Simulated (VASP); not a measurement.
Input of a VASP 6.6.1 run:

INCAR

```
PREC = Accurate
ENCUT = 520
EDIFF = 1E-7
ISMEAR = 0
SIGMA = 0.1
LREAL = F
LASPH = T
NELM = 60
ALGO = Normal
ISIF = 2
LWAVE = F
LCHARG = F
GGA = PE
NBANDS = 42
```

The input KPOINTS:

```
Automatic mesh
0
Gamma
  4 4 4
```

The input POSCAR:

```
Zn3MoAs3
1.0
    5.1983125700      0.0000000000      0.0000000000
    0.0000000000      5.1983125700      0.0000000000
    0.0000000000      0.0000000000      5.1983125700
Zn Mo As
3 1 3
Direct
    0.0000000000      0.5000000000      0.5000000000
    0.5000000000      0.0000000000      0.5000000000
    0.5000000000      0.5000000000      0.0000000000
    0.5000000000      0.5000000000      0.5000000000
    0.5000000000      0.0000000000      0.0000000000
    0.0000000000      0.5000000000      0.0000000000
    0.0000000000      0.0000000000      0.5000000000
```

Potentials or basis: VASP PAW PBE potentials, release 64 (Zn, Mo_sv, As).

Launch:

```console
$ cat potpaw_PBE.64/Zn/POTCAR potpaw_PBE.64/Mo_sv/POTCAR potpaw_PBE.64/As/POTCAR > POTCAR
$ mpirun -np 1 vasp_std > vasp.out
```

Question: Estimate the band gap on the k mesh.

Answer: Zero (an odd number of electrons rules out a gap without spin polarisation).

Question: Predict the pressure.

Answer: 0.5 GPa.

Caveat: an odd number of electrons without spin polarisation forces a metal; a magnetic or distorted state may lie lower.

Timing: the PBE single point behind this (7 atoms in its input) needed 82 s on one MPI rank of AMD EPYC 7R13 (Zen 3). The host was shared, so the time is rough.
